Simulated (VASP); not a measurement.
A run of VASP 6.6.1 is set up as follows.

File INCAR:

```
PREC = Accurate
ENCUT = 520
EDIFF = 1E-7
ISMEAR = -1
SIGMA = 0.05
LREAL = F
LASPH = T
NELM = 150
ALGO = Normal
ISIF = 2
LWAVE = F
LCHARG = T
ISPIN = 2
MAGMOM = 0.651
LORBIT = 11
LMAXMIX = 4
GGA = PS
LELF = T
LVHAR = T
NBANDS = 15
```

File KPOINTS:

```
Automatic mesh
0
Gamma
  26 26 26
```

The input POSCAR:

```
Ni
1.0
    0.0000000000      1.7319612684      1.7319612684
    1.7319612684      0.0000000000      1.7319612684
    1.7319612684      1.7319612684      0.0000000000
Ni
1
Direct
    0.0000000000      0.0000000000      0.0000000000
```

Potentials or basis: VASP PAW PBE potentials, release 64 (Ni).

Launch:

```console
$ cat potpaw_PBE.64/Ni/POTCAR > POTCAR
$ mpirun -np 1 vasp_std > vasp.out
```

(1) Predict the pressure.

(2) What does it give for the site moments?

(3) Estimate the net moment.

Results:

(1) -0.3 GPa.

(2) Ni +0.61 μB.

(3) 0.60 μB per cell.

Caveat: the PAW data sets were made with another functional, which shifts forces and pressure a little.

The PBEsol single point behind this needed 70 s on one MPI rank of Intel Xeon 6975P-C (Granite Rapids). The host was shared, so the time is rough.
